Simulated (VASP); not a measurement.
# Pb (Im-3m) in VASP: a series of runs

The runs below take Pb through single point, with PBEsol.

Program: VASP 6.6.1. These are calculated values, not measurements. Logs are shortened: lines on timing, memory, paths and dates and some standing lists are left out, and cuts for length are marked.

## 1. The cell of the first run

Symmetry: Im-3m, No. 229, cubic system. The conventional cell has a = 3.910 Å, b = 3.910 Å, c = 3.910 Å, α = 90.00°, β = 90.00°, γ = 90.00°. Pb (site symmetry m-3m) has 14 Pb at 3.39 to 3.91 Å within 4.5 Å.

## 2. Single point, PBEsol

The input, INCAR:

```
  PREC = Accurate
  ENCUT = 520
  EDIFF = 1E-6
  ISMEAR = 0
  SIGMA = 0.1
  LREAL = False
  LASPH = True
  NELM = 80
  ALGO = Fast
  ISIF = 2
  LWAVE = False
  LCHARG = True
  GGA = PS
  LELF = True
  LVHAR = True
  NBANDS = 13
```

The input, KPOINTS:

```
Automatic mesh
0
Gamma
  16 16 16
```

The input, POSCAR:

```
Pb
1.0
   -1.9550571496      1.9550571496      1.9550571496
    1.9550571496     -1.9550571496      1.9550571496
    1.9550571496      1.9550571496     -1.9550571496
Pb
1
Direct
    0.0000000000      0.0000000000      0.0000000000
```

Potentials or basis: VASP PAW PBE potentials, release 64 (Pb_d).

Command:

```bash
$ cat potpaw_PBE.64/Pb_d/POTCAR > POTCAR
$ mpirun -np 1 vasp_std > vasp.out
```

OUTCAR:

```text
PREC = Accurate
   ENCUT = 520
   EDIFF = 1E-6
   ISMEAR = 0
   LREAL = False
   LASPH = True
   NELM = 80
   ISIF = 2
   GGA = PS

 ion  position               nearest neighbor table
   1  0.000  0.000  0.000-

  LATTYP: Found a body centered cubic cell.
 ALAT       =     3.9101142992

  Lattice vectors:

 A1 = (  -1.9550571496,   1.9550571496,   1.9550571496)
 A2 = (   1.9550571496,  -1.9550571496,   1.9550571496)
 A3 = (   1.9550571496,   1.9550571496,  -1.9550571496)

Analysis of symmetry for initial positions (statically):
=====================================================================
 Subroutine PRICEL returns:
 Original cell was already a primitive cell.

 Routine SETGRP: Setting up the symmetry group for a
 body centered cubic supercell.

 Subroutine GETGRP returns: Found 48 space group operations
 (whereof 48 operations were pure point group operations)
 out of a pool of 48 trial point group operations.

The static configuration has the point symmetry O_h .

Analysis of symmetry for dynamics (positions and initial velocities):
=====================================================================
 Subroutine PRICEL returns:
 Original cell was already a primitive cell.

 Routine SETGRP: Setting up the symmetry group for a
 body centered cubic supercell.

 Subroutine GETGRP returns: Found 48 space group operations
 (whereof 48 operations were pure point group operations)
 out of a pool of 48 trial point group operations.

The dynamic configuration has the point symmetry O_h .

 Subroutine INISYM returns: Found 48 space group operations
 (whereof 48 operations are pure point group operations),
 and found     1 'primitive' translations

----------------------------------------------------------------------------------------

                                     Primitive cell

  volume of cell :      29.8909

  direct lattice vectors                    reciprocal lattice vectors
    -1.955057150  1.955057150  1.955057150     0.000000000  0.255747000  0.255747000
     1.955057150 -1.955057150  1.955057150     0.255747000  0.000000000  0.255747000
     1.955057150  1.955057150 -1.955057150     0.255747000  0.255747000  0.000000000

  length of vectors
     3.386258315  3.386258315  3.386258315     0.361680875  0.361680875  0.361680875

  position of ions in fractional coordinates (direct lattice)
     0.000000000  0.000000000  0.000000000

  ion indices of the primitive-cell ions
   primitive index   ion index
                 1           1

----------------------------------------------------------------------------------------

 KPOINTS: Automatic mesh

Automatic generation of k-mesh.
 Grid dimensions read from file:
 generate k-points for:   16   16   16

 Generating k-lattice:

  Cartesian coordinates                     Fractional coordinates (reciprocal lattice)
     0.000000000  0.015984187  0.015984187     0.062500000  0.000000000  0.000000000
     0.015984187  0.000000000  0.015984187     0.000000000  0.062500000  0.000000000
     0.015984187  0.015984187  0.000000000     0.000000000  0.000000000  0.062500000

  Length of vectors
     0.022605055  0.022605055  0.022605055

  Shift w.r.t. Gamma in fractional coordinates (k-lattice)
     0.000000000  0.000000000  0.000000000

 Subroutine IBZKPT returns following result:
 ===========================================

 Found    145 irreducible k-points:

 Following reciprocal coordinates:
            Coordinates               Weight
  0.000000  0.000000  0.000000      1.000000
  0.062500  0.000000  0.000000     12.000000
  0.125000  0.000000  0.000000     12.000000
  0.187500  0.000000  0.000000     12.000000
  0.250000  0.000000  0.000000     12.000000
  0.312500  0.000000  0.000000     12.000000
[... 16 lines left out ...]
  0.187500  0.187500  0.000000     24.000000
  0.250000  0.187500  0.000000     48.000000
 [... further k-points ...]
   k-points           NKPTS =    145   k-points in BZ     NKDIM =    145   number of bands    NBANDS=     13
   number of dos      NEDOS =    301   number of ions     NIONS =      1
   total plane-waves  NPLWV =  21952
   dimension x,y,z NGX =    28 NGY =   28 NGZ =   28
   dimension x,y,z NGXF=    56 NGYF=   56 NGZF=   56
   ions per type =               1
   NGX,Y,Z   is equivalent  to a cutoff of  13.75, 13.75, 13.75 a.u.
   NGXF,Y,Z  is equivalent  to a cutoff of  27.49, 27.49, 27.49 a.u.
 SYSTEM =  unknown system
   PREC   = accura    normal or accurate (medium, high low for compatibility)
   ISTART =      0    job   : 0-new  1-cont  2-samecut
   ICHARG =      2    charge: 1-file 2-atom 10-const
   ISPIN  =      1    spin polarized calculation?
   LNONCOLLINEAR =      F non collinear calculations
   LSORBIT =      F    spin-orbit coupling
   LASPH  =      T    aspherical Exc in radial PAW
   ENCUT  =  520.0 eV  38.22 Ry    6.18 a.u.   6.30  6.30  6.30*2*pi/ulx,y,z
   NELM   =     80;   NELMIN=  2; NELMDL= -5     # of ELM steps
   EDIFF  = 0.1E-05   stopping-criterion for ELM
   LREAL  =      F    real-space projection
   EDIFFG = 0.1E-04   stopping-criterion for IOM
   NSW    =      0    number of steps for IOM
   IBRION =     -1    ionic relax: 0-MD 1-quasi-New 2-CG
   NFREE  =      0    steps in history (QN), initial steepest desc. (CG)
   ISIF   =      2    stress and relaxation
   ISYM   =      2    0-nonsym 1-usesym 2-fastsym
   POTIM  = 0.5000    time-step for ionic-motion
   TEBEG  =    0.0;   TEEND  =   0.0 temperature during run
   PSTRESS=    0.0 pullay stress
   NELECT =      14.0000    total number of electrons
   NUPDOWN=      -1.0000    fix difference up-down
   EMIN   =  10.00;   EMAX   =-10.00  energy-range for DOS
   EFERMI =   0.00;   METHOD = LEGACY
   ISMEAR =     0;   SIGMA  =   0.10  broadening in eV -4-tet -1-fermi 0-gaus
   EFERMI_NEDOS =   21; number of points for ismear=-14 and -15
   IALGO  =     68    algorithm
   IMIX   =      4    mixing-type and parameters
     AMIX     =   0.40;   BMIX     =  1.00
     AMIX_MAG =   1.60;   BMIX_MAG =  1.00
  volume/ion in A,a.u.               =      29.89       201.71
  Fermi-wavevector in a.u.,A,eV,Ry     =   1.271368  2.402538 21.992150  1.616377
  Thomas-Fermi vector in A             =   2.404305
   LORBIT       =      0    0 simple, 1 ext, 2 COOP (PROOUT), +10 PAW based schemes
   GGA     = PS    functional components
   LHFCALC =     F    Hartree Fock is set to
   AEXX    =    0.0000 exact exchange contribution
   IVDW    =     0    specifies the selected vdW correction
   LEPSILON=     F    determine dielectric tensor
   LRPA    =     F    only Hartree local field effects (RPA)
 non-spin polarized calculation
 RMM-DIIS sequential band-by-band and
 Gauss-broadening in eV      SIGMA  =   0.10
  energy-cutoff  :      520.00
  volume of cell :       29.89
 maximum number of plane-waves:       820
 NGX is ok and might be reduce to    28
   NGX = 13   NGY = 13   NGZ = 13

 number of electron      14.0000003 magnetization

 Free energy of the ion-electron system (eV)
  ---------------------------------------------------
  ext. energy  EPLUGINS =         0.00000000
  ---------------------------------------------------
  free energy    TOTEN  =        -3.96113406 eV

  energy without entropy =       -3.95851194  energy(sigma->0) =       -3.95982300

 E-fermi :   7.3008     XC(G=0): -10.4133

 val. band max:        7.2634973411   @ k =   0.5000   0.5000   0.3750
 cond. band min:       7.3286318767   @ k =  -0.3125   0.5000   0.0625
 fundamental gap:      0.0651345356
 Fermi energy:         7.3007763023

 k-point     1 :       0.0000    0.0000    0.0000
  band No.  band energies     occupation
      1      -9.7970      2.00000
      2      -9.7970      2.00000
      3      -9.7970      2.00000
      4      -9.5446      2.00000
      5      -9.5446      2.00000
      6      -4.6075      2.00000
      7      15.0318      0.00000
      8      15.0318      0.00000
      9      15.0318      0.00000
     10      18.3925      0.00000
     11      18.3925      0.00000
     12      18.3925      0.00000
     13      19.3450      0.00000

 k-point     2 :       0.0625    0.0000    0.0000
  band No.  band energies     occupation
      1      -9.8005      2.00000
      2      -9.7928      2.00000
      3      -9.7822      2.00000
      4      -9.5485      2.00000
      5      -9.5449      2.00000
      6      -4.5267      2.00000
      7      14.1365      0.00000
      8      14.7436      0.00000
      9      14.9169      0.00000
     10      17.8357      0.00000
     11      18.1891      0.00000
     12      18.3049      0.00000
     13      19.8985      0.00000

 k-point     3 :       0.1250    0.0000    0.0000
  band No.  band energies     occupation
      1      -9.8103      2.00000
      2      -9.7822      2.00000
      3      -9.7398      2.00000
      4      -9.5588      2.00000
      5      -9.5459      2.00000
      6      -4.2840      2.00000
      7      12.3248      0.00000
      8      14.0517      0.00000
      9      14.5828      0.00000
     10      17.0263      0.00000
     11      17.7693      0.00000
     12      18.2685      0.00000
     13      20.5521      0.00000
[... 305 lines left out ...]
 k-point    23 :       0.1875    0.1875    0.0000
  band No.  band energies     occupation
      1      -9.8315      2.00000
      2      -9.7554      2.00000
      3      -9.5895      2.00000
      4      -9.5666      2.00000
      5      -9.5248      2.00000
      6      -2.4613      2.00000
      7       7.0806      1.99816
      8       9.6248      0.00000
      9      12.4288      0.00000
     10      17.1155      0.00000
     11      17.5909      0.00000
     12      20.2013      0.00000
     13      21.7549      0.00000

 k-point    24 :       0.2500    0.1875    0.0000
  band No.  band energies     occupation
      1      -9.8388      2.00000
      2      -9.7436      2.00000
      3      -9.5846      2.00000
      4      -9.5700      2.00000
      5      -9.4888      2.00000
      6      -1.7335      2.00000
      7       5.8556      2.00000
      8       8.6679      0.00000
      9      12.0259      0.00000
     10      16.9537      0.00000
     11      18.0892      0.00000
     12      20.4482      0.00000
     13      22.7475      0.00000

 [... further k-points ...]
[... 5 lines left out ...]
  --------------------------------------------------------------------------------------
  -------------------------------------------------------------------------------------
  Total       -0.0046840     -0.0046840     -0.0046840      0.0000000     -0.0000000      0.0000000
  in kB       -0.2510651     -0.2510651     -0.2510651      0.0000000     -0.0000000      0.0000000
  external PRESSURE =      -0.2510651 kB  Pullay stress =       0.0000000 kB

 VOLUME and BASIS-vectors are now :
 -----------------------------------------------------------------------------
  energy-cutoff  :      520.00
  volume of cell :       29.89
      direct lattice vectors                 reciprocal lattice vectors
    -1.955057150  1.955057150  1.955057150     0.000000000  0.255747000  0.255747000
     1.955057150 -1.955057150  1.955057150     0.255747000  0.000000000  0.255747000
     1.955057150  1.955057150 -1.955057150     0.255747000  0.255747000  0.000000000

 POSITION                                       TOTAL-FORCE (eV/Angst)
 -----------------------------------------------------------------------------------
      0.00000      0.00000      0.00000        -0.000000     -0.000000      0.000000
 -----------------------------------------------------------------------------------
    total drift:                                0.000000      0.000000      0.000000

  FREE ENERGIE OF THE ION-ELECTRON SYSTEM (eV)
  ---------------------------------------------------
  free  energy   TOTEN  =        -3.9611340581 eV

  energy  without entropy=       -3.9585119359  energy(sigma->0) =       -3.95982300
```

It took 1.7 min on 1 thread of AMD EPYC 7R43 (Zen 3), shared host; peak memory 0.15 GiB.

Results:

| Item | Value |
| --- | --- |
| Free energy | -3.9611 eV |
| Pressure | 0.0 GPa |
| Band gap on the k mesh | zero (band 7 reaches 15.03 eV, above the bottom of band 8 at 5.24 eV) |

Caveat: the PAW data sets were made with another functional, which shifts forces and pressure a little; spin-orbit coupling is left out, which moves the levels of the heavy elements.

## 3. Single point, PBEsol

This run uses another cell than the first one, of 13.27 Å³/atom, 0.444 times its volume.

The input, INCAR:

```
PREC = Accurate
ENCUT = 500
EDIFF = 1E-6
ISMEAR = 0
SIGMA = 0.1
LREAL = F
LASPH = T
NELM = 120
ALGO = Normal
ISIF = 2
LWAVE = F
LCHARG = F
GGA = PS
NBANDS = 13
GGA_COMPAT = F
```

The input, KPOINTS:

```
regular mesh
0
Gamma
  8 8 8
```

The input, POSCAR:

```
Pb
1.0
   -1.4914141638      1.4914141638      1.4914141638
    1.4914141638     -1.4914141638      1.4914141638
    1.4914141638      1.4914141638     -1.4914141638
Pb
1
Direct
    0.0000000000      0.0000000000      0.0000000000
```

Potentials or basis: VASP PAW PBE potentials, release 64 (Pb_d).

Command:

```bash
$ cat potpaw_PBE.64/Pb_d/POTCAR > POTCAR
$ mpirun -np 1 vasp_std > vasp.out
```

It took 2.9 s on 1 thread of AMD EPYC 9R45 (Zen 5), shared host; peak memory 0.09 GiB.

The run converged. Its results:

| Quantity | Value |
| --- | --- |
| Free energy | 2.7457 eV |
| Pressure | 287.0 GPa |
| Band gap on the k mesh | zero (band 7 reaches 31.68 eV, above the bottom of band 8 at 17.41 eV) |

Levels at points of the mesh, in eV from the Fermi level:
```csv
k point,band 3,band 4,band 5,band 6,band 7,band 8,band 9,band 10,band 11,band 12
"(0.00, 0.00, 0.00)",-20.89,-20.89,-19.11,-19.11,9.34,9.34,9.34,17.77,17.77,17.77
"(0.50, 0.00, 0.00)",-19.22,-19.01,-17.81,-10.81,-8.53,4.59,5.74,14.34,14.35,16.44
"(0.50, 0.50, 0.50)",-18.14,-18.14,-18.14,-2.91,-2.91,-2.91,0.27,6.57,6.57,17.84
```

Caveat: the k points lie up to 0.37 Å⁻¹ apart; the PAW data sets were made with another functional, which shifts forces and pressure a little; spin-orbit coupling is left out, which moves the levels of the heavy elements.
